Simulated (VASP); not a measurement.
# ZrC (P4mm) in VASP: relaxation of cell and atoms with PBE

Aim: the relaxation of cell and atoms of ZrC with PBE.

Program: VASP 6.6.1. These are calculated values, not measurements. Logs are shortened: lines on timing, memory, paths and dates and some standing lists are left out, and cuts for length are marked.

## Step 1: The cell of the first run

It takes space group P4mm (No. 99, tetragonal). Conventional cell: a = 2.893 Å, b = 2.893 Å, c = 3.767 Å, α = 90.00°, β = 90.00°, γ = 90.00°. Zr (site symmetry 4mm) has 8 C at 2.77 to 2.79 Å and 6 Zr at 2.89 to 3.77 Å within 3.8 Å. C (site symmetry 4mm) has 8 Zr at 2.77 to 2.79 Å and 6 C at 2.89 to 3.77 Å within 3.8 Å.

The cell was generated, and may not be a known phase.

## Step 2: Relaxation of cell and atoms, PBE

Contents of INCAR:

```
SYSTEM = ZrC
  PREC = Accurate
  ENCUT = 600
  EDIFF = 1E-7
  ISMEAR = 0
  SIGMA = 0.1
  LREAL = .False.
  LASPH = .True.
  NELM = 120
  ALGO = Normal
  ISIF = 3
  LWAVE = .False.
  LCHARG = .False.
  GGA = PE
  IBRION = 2
  NSW = 90
  EDIFFG = -0.04
  GGA_COMPAT = .False.
  NELMIN = 4
```

Contents of KPOINTS:

```
Automatic mesh
0
Gamma
  6 6 4
  0 0 0
```

Contents of POSCAR:

```
ZrC
1.0
    2.8933611600      0.0000000000      0.0000000000
    0.0000000000      2.8933611600      0.0000000000
    0.0000000000      0.0000000000      3.7673676200
Zr C
1 1
Direct
    0.5000000000      0.5000000000      0.0410524000
    0.0000000000      0.0000000000      0.5374312000
```

Potentials or basis: VASP PAW PBE potentials, release 64 (Zr_sv, C).

On the command line:

```
> cat potpaw_PBE.64/Zr_sv/POTCAR potpaw_PBE.64/C/POTCAR > POTCAR
> mpirun -np 1 vasp_std > vasp.out
```

OUTCAR:

```text
SYSTEM = ZrC
   PREC = Accurate
   ENCUT = 600
   EDIFF = 1E-7
   ISMEAR = 0
   LREAL = .False.
   LASPH = .True.
   NELM = 120
   ISIF = 3
   GGA = PE
   IBRION = 2
   NSW = 90
   EDIFFG = -0.04
   NELMIN = 4

 ion  position               nearest neighbor table
   1  0.500  0.500  0.041-   2 2.77   2 2.77   2 2.77   2 2.77   2 2.79   2 2.79   2 2.79   2 2.79

   2  0.000  0.000  0.537-   1 2.77   1 2.77   1 2.77   1 2.77   1 2.79   1 2.79   1 2.79   1 2.79

  LATTYP: Found a simple tetragonal cell.
 ALAT       =     2.8933611600
 C/A-ratio  =     1.3020730602

  Lattice vectors:

 A1 = (   2.8933611600,   0.0000000000,   0.0000000000)
 A2 = (   0.0000000000,   2.8933611600,   0.0000000000)
 A3 = (   0.0000000000,   0.0000000000,   3.7673676200)

Analysis of symmetry for initial positions (statically):
=====================================================================
 Subroutine PRICEL returns:
 Original cell was already a primitive cell.

 Routine SETGRP: Setting up the symmetry group for a
 simple tetragonal supercell.

 Subroutine GETGRP returns: Found  8 space group operations
 (whereof  8 operations were pure point group operations)
 out of a pool of 16 trial point group operations.

The static configuration has the point symmetry C_4v.

Analysis of symmetry for dynamics (positions and initial velocities):
=====================================================================
 Subroutine PRICEL returns:
 Original cell was already a primitive cell.

 Routine SETGRP: Setting up the symmetry group for a
 simple tetragonal supercell.

 Subroutine GETGRP returns: Found  8 space group operations
 (whereof  8 operations were pure point group operations)
 out of a pool of 16 trial point group operations.

The dynamic configuration has the point symmetry C_4v.

 Subroutine INISYM returns: Found  8 space group operations
 (whereof  8 operations are pure point group operations),
 and found     1 'primitive' translations

----------------------------------------------------------------------------------------

                                     Primitive cell

  volume of cell :      31.5387

  direct lattice vectors                    reciprocal lattice vectors
     2.893361160  0.000000000  0.000000000     0.345618796  0.000000000  0.000000000
     0.000000000  2.893361160  0.000000000     0.000000000  0.345618796  0.000000000
     0.000000000  0.000000000  3.767367620     0.000000000  0.000000000  0.265437329

  length of vectors
     2.893361160  2.893361160  3.767367620     0.345618796  0.345618796  0.265437329

  position of ions in fractional coordinates (direct lattice)
     0.500000000  0.500000000  0.041052400
     0.000000000  0.000000000  0.537431200

  ion indices of the primitive-cell ions
   primitive index   ion index
                 1           1
                 2           2

----------------------------------------------------------------------------------------

 KPOINTS: Automatic mesh

Automatic generation of k-mesh.
 Grid dimensions read from file:
 generate k-points for:    6    6    4

 Generating k-lattice:

  Cartesian coordinates                     Fractional coordinates (reciprocal lattice)
     0.057603133  0.000000000  0.000000000     0.166666667  0.000000000  0.000000000
     0.000000000  0.057603133  0.000000000     0.000000000  0.166666667  0.000000000
     0.000000000  0.000000000  0.066359332     0.000000000  0.000000000  0.250000000

  Length of vectors
     0.057603133  0.057603133  0.066359332

  Shift w.r.t. Gamma in fractional coordinates (k-lattice)
     0.000000000  0.000000000  0.000000000

 Subroutine IBZKPT returns following result:
 ===========================================

 Found     30 irreducible k-points:

 Following reciprocal coordinates:
            Coordinates               Weight
  0.000000  0.000000  0.000000      1.000000
  0.166667  0.000000  0.000000      4.000000
  0.333333  0.000000  0.000000      4.000000
  0.500000  0.000000  0.000000      2.000000
  0.166667  0.166667  0.000000      4.000000
  0.333333  0.166667  0.000000      8.000000
[... 16 lines left out ...]
  0.333333  0.000000  0.500000      4.000000
  0.500000  0.000000  0.500000      2.000000
 [... further k-points ...]
   k-points           NKPTS =     30   k-points in BZ     NKDIM =     30   number of bands    NBANDS=     12
   number of dos      NEDOS =    301   number of ions     NIONS =      2
   total plane-waves  NPLWV =  17280
   dimension x,y,z NGX =    24 NGY =   24 NGZ =   30
   dimension x,y,z NGXF=    48 NGYF=   48 NGZF=   60
   ions per type =               1   1
   NGX,Y,Z   is equivalent  to a cutoff of  13.79, 13.79, 13.24 a.u.
   NGXF,Y,Z  is equivalent  to a cutoff of  27.58, 27.58, 26.48 a.u.
 SYSTEM =  ZrC
   PREC   = accura    normal or accurate (medium, high low for compatibility)
   ISTART =      0    job   : 0-new  1-cont  2-samecut
   ICHARG =      2    charge: 1-file 2-atom 10-const
   ISPIN  =      1    spin polarized calculation?
   LNONCOLLINEAR =      F non collinear calculations
   LSORBIT =      F    spin-orbit coupling
   LASPH  =      T    aspherical Exc in radial PAW
   ENCUT  =  600.0 eV  44.10 Ry    6.64 a.u.   5.78  5.78  7.52*2*pi/ulx,y,z
   NELM   =    120;   NELMIN=  4; NELMDL= -5     # of ELM steps
   EDIFF  = 0.1E-06   stopping-criterion for ELM
   LREAL  =      F    real-space projection
   EDIFFG = -.4E-01   stopping-criterion for IOM
   NSW    =     90    number of steps for IOM
   IBRION =      2    ionic relax: 0-MD 1-quasi-New 2-CG
   NFREE  =      1    steps in history (QN), initial steepest desc. (CG)
   ISIF   =      3    stress and relaxation
   ISYM   =      2    0-nonsym 1-usesym 2-fastsym
   POTIM  = 0.5000    time-step for ionic-motion
   TEBEG  =    0.0;   TEEND  =   0.0 temperature during run
   PSTRESS=    0.0 pullay stress
   NELECT =      16.0000    total number of electrons
   NUPDOWN=      -1.0000    fix difference up-down
   EMIN   =  10.00;   EMAX   =-10.00  energy-range for DOS
   EFERMI =   0.00;   METHOD = LEGACY
   ISMEAR =     0;   SIGMA  =   0.10  broadening in eV -4-tet -1-fermi 0-gaus
   EFERMI_NEDOS =   21; number of points for ismear=-14 and -15
   IALGO  =     38    algorithm
   IMIX   =      4    mixing-type and parameters
     AMIX     =   0.40;   BMIX     =  1.00
     AMIX_MAG =   1.60;   BMIX_MAG =  1.00
  volume/ion in A,a.u.               =      15.77       106.42
  Fermi-wavevector in a.u.,A,eV,Ry     =   1.305671  2.467360 23.194893  1.704777
  Thomas-Fermi vector in A             =   2.436524
   LORBIT       =      0    0 simple, 1 ext, 2 COOP (PROOUT), +10 PAW based schemes
   GGA     = PE    functional components
   LHFCALC =     F    Hartree Fock is set to
   AEXX    =    0.0000 exact exchange contribution
   IVDW    =     0    specifies the selected vdW correction
   LEPSILON=     F    determine dielectric tensor
   LRPA    =     F    only Hartree local field effects (RPA)
 conjugate gradient relaxation of ions
 non-spin polarized calculation
 Gauss-broadening in eV      SIGMA  =   0.10
  energy-cutoff  :      600.00
  volume of cell :       31.54
 maximum number of plane-waves:      1074
 NGX is ok and might be reduce to    24

--------------------------------------- Ionic step        1  -------------------------------------------

 number of electron      15.9999999 magnetization

 Free energy of the ion-electron system (eV)
  ---------------------------------------------------
  ext. energy  EPLUGINS =         0.00000000
  ---------------------------------------------------
  free energy    TOTEN  =       -15.72065988 eV

  energy without entropy =      -15.70326284  energy(sigma->0) =      -15.71196136

 E-fermi :   8.0850     XC(G=0): -11.2824

 val. band max:        8.0801663688   @ k =   0.1667   0.1667   0.0000
 cond. band min:       8.1329962813   @ k =   0.5000   0.1667   0.0000
 fundamental gap:      0.0528299125
 Fermi energy:         8.0850107111

 k-point     1 :       0.0000    0.0000    0.0000
  band No.  band energies     occupation
      1     -41.3129      2.00000
      2     -19.2588      2.00000
      3     -18.6835      2.00000
      4     -18.6835      2.00000
      5      -3.2323      2.00000
      6       5.8205      2.00000
      7       6.0347      2.00000
      8       6.7298      2.00000
      9       9.5956      0.00000
     10       9.5956      0.00000
     11      11.7088      0.00000
     12      11.7088      0.00000
[... 331 lines left out ...]
 k-point    24 :       0.5000    0.0000    0.5000
  band No.  band energies     occupation
      1     -41.1585      2.00000
      2     -19.8926      2.00000
      3     -19.2127      2.00000
      4     -18.5627      2.00000
      5      -1.5299      2.00000
      6       4.9643      2.00000
      7       5.9809      2.00000
      8       6.6189      2.00000
      9      10.1819      0.00000
     10      10.2814      0.00000
     11      10.5112      0.00000
     12      11.6689      0.00000

 [... further k-points ...]

------------------------ aborting loop because EDIFF is reached ----------------------------------------

  FORCE on cell =-STRESS in cart. coord.  units (eV):
  Direction    XX          YY          ZZ          XY          YZ          ZX
  --------------------------------------------------------------------------------------
  -------------------------------------------------------------------------------------
  Total       -1.8777417     -1.8777417    -10.5978292      0.0000000     -0.0000000      0.0000000
  in kB      -95.3900645    -95.3900645   -538.3741569      0.0000000     -0.0000000      0.0000000
  external PRESSURE =    -243.0514286 kB  Pullay stress =       0.0000000 kB
[... 273 lines left out ...]
  energy  without entropy=      -17.0027523299  energy(sigma->0) =      -17.00722297

--------------------------------------- Ionic step        9  -------------------------------------------

 number of electron      16.0000000 magnetization

 Free energy of the ion-electron system (eV)
  ---------------------------------------------------
  ext. energy  EPLUGINS =         0.00000000
  ---------------------------------------------------
  free energy    TOTEN  =       -17.01182181 eV

  energy without entropy =      -17.00279332  energy(sigma->0) =      -17.00730756

 E-fermi :  10.5534     XC(G=0): -12.4319

 val. band max:       10.5334172473   @ k =   0.3333   0.1667   0.5000
 cond. band min:      10.5740008356   @ k =   0.1667   0.1667   0.5000
 fundamental gap:      0.0405835883
 Fermi energy:        10.5534421242

 k-point     1 :       0.0000    0.0000    0.0000
  band No.  band energies     occupation
      1     -38.1679      2.00000
      2     -15.8344      2.00000
      3     -15.5041      2.00000
      4     -15.5041      2.00000
      5      -1.4587      2.00000
      6       8.4592      2.00000
      7       8.4901      2.00000
      8      10.8638      0.00001
      9      11.8837      0.00000
     10      11.8837      0.00000
     11      15.4848      0.00000
     12      15.4848      0.00000
[... 331 lines left out ...]
 k-point    24 :       0.5000    0.0000    0.5000
  band No.  band energies     occupation
      1     -37.9035      2.00000
      2     -16.8563      2.00000
      3     -16.4355      2.00000
      4     -15.2885      2.00000
      5       0.3495      2.00000
      6       7.8726      2.00000
      7       8.4220      2.00000
      8       9.6418      2.00000
      9      12.5553      0.00000
     10      13.1726      0.00000
     11      13.7925      0.00000
     12      14.9706      0.00000

 [... further k-points ...]

------------------------ aborting loop because EDIFF is reached ----------------------------------------

  FORCE on cell =-STRESS in cart. coord.  units (eV):
  Direction    XX          YY          ZZ          XY          YZ          ZX
  --------------------------------------------------------------------------------------
  -------------------------------------------------------------------------------------
  Total        0.0167950      0.0167950      0.0186461      0.0000000      0.0000000      0.0000000
  in kB        1.0784128      1.0784128      1.1972724      0.0000000      0.0000000      0.0000000
  external PRESSURE =       1.1180327 kB  Pullay stress =       0.0000000 kB
[... 17 lines left out ...]
  FREE ENERGIE OF THE ION-ELECTRON SYSTEM (eV)
  ---------------------------------------------------
  free  energy   TOTEN  =       -17.0118218073 eV

  energy  without entropy=      -17.0027933178  energy(sigma->0) =      -17.00730756

 reached required accuracy - stopping structural energy minimisation
```

Wall time 59 s (1 thread of Intel Xeon 8481C, shared host); peak memory 0.16 GiB.

What came out:

```yaml
Free_energy: -17.0118 eV
Relaxed_volume: 12.48 Å³/atom
Relaxed_cell: a = 2.848 Å, b = 2.848 Å, c = 3.075 Å, α = 90.00°, β = 90.00°, γ = 90.00°
Space_group_after_relaxing_to_0.1_Å: P4/mmm (No. 123)
Energy_gained_by_relaxing: 645.6 meV/atom
Ionic_steps: 9
Pressure_after_relaxing: 0.1 GPa
Largest_force_after_relaxing: 0.023 eV/Å
Band_gap_on_the_k_mesh: zero (bands 8 and 9 overlap by 1.11 eV)
```

Forces in eV/Å, atoms in the order of the input:
```
Zr   0.000  0.000 -0.023
C    0.000  0.000  0.023
```

Step by step:
| step | energy change (eV) | largest force (eV/Å) | pressure (GPa) | volume (Å³) |
| --- | --- | --- | --- | --- |
| 1 | 0.0000 | 0.0193 | -24.31 | 31.54 |
| 2 | -0.9062 | 0.0431 | 39.43 | 21.40 |
| 3 | -1.2651 | 0.0884 | 7.30 | 24.10 |
| 4 | -1.2671 | 0.0847 | 2.85 | 24.61 |
| 5 | -1.2687 | 0.0853 | 4.33 | 24.43 |
| 6 | -1.2832 | 0.0230 | -2.64 | 25.33 |
| 7 | -1.2910 | 0.0438 | -0.18 | 24.99 |
| 8 | -1.2910 | 0.0445 | -0.10 | 24.98 |
| 9 | -1.2912 | 0.0226 | 0.11 | 24.95 |

Final structure:
```cif
data_structure
_symmetry_space_group_name_H-M 'P 1'
_symmetry_Int_Tables_number 1
_cell_length_a 2.8484
_cell_length_b 2.8484
_cell_length_c 3.0755
_cell_angle_alpha 90.000
_cell_angle_beta 90.000
_cell_angle_gamma 90.000
_cell_volume 24.95
loop_
_atom_site_label
_atom_site_type_symbol
_atom_site_fract_x
_atom_site_fract_y
_atom_site_fract_z
_atom_site_occupancy
Zr1 Zr 0.50000 0.50000 0.03985 1
C1 C 0.00000 0.00000 0.53863 1
```

Caveat: the k points lie up to 0.51 Å⁻¹ apart in the final cell, too coarse for converged energies and pressures of a metal; the volume moved by over 15 % at a fixed basis, so the end points are rough.

The gap in the log of VASP goes by the Fermi energy; the results here count the filled bands.